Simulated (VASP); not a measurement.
## Fe: single point with r2SCAN

Fe:

```
CELL_PARAMETERS angstrom
-1.30807 1.30807 1.30807
1.30807 -1.30807 1.30807
1.30807 1.30807 -1.30807
ATOMIC_POSITIONS crystal
Fe 0.00000 0.00000 0.00000
```

This cell differs from its parent crystal: volume scaled by 0.88.

```
Program             : VASP 6.6.1
Task                : single point
Functional          : r2SCAN
Potentials or basis : VASP PAW PBE potentials, release 64 (Fe)
Cutoff              : 660 eV
k mesh              : 26 × 26 × 26
Occupations         : fermi-dirac, width 0.1 eV
Spin                : no spin polarisation
```

The pressure is 51.3 GPa and the band gap on the k mesh is zero (band 4 reaches 9.80 eV, above the bottom of band 5 at 7.11 eV).

Levels at points of the mesh, in eV from the Fermi level:
```tsv
k point	band 2	band 3	band 4	band 5	band 6	band 7
(0.00, 0.00, 0.00)	-2.39	-2.39	-2.39	-0.03	-0.03	28.51
(0.50, 0.00, 0.00)	-4.10	-0.06	0.33	0.43	1.67	10.60
(0.50, 0.50, 0.50)	-6.12	1.25	1.25	1.25	12.46	12.46
```

It took 2.9 min on 1 thread of Intel Xeon 6975P-C (shared host), peak memory 0.19 GiB.

Caveat: the PAW data sets were made with another functional, which shifts forces and pressure a little; the run has no spin polarisation. Spin polarisation is off, so any magnetic state and its effect on volume and gap are missing.
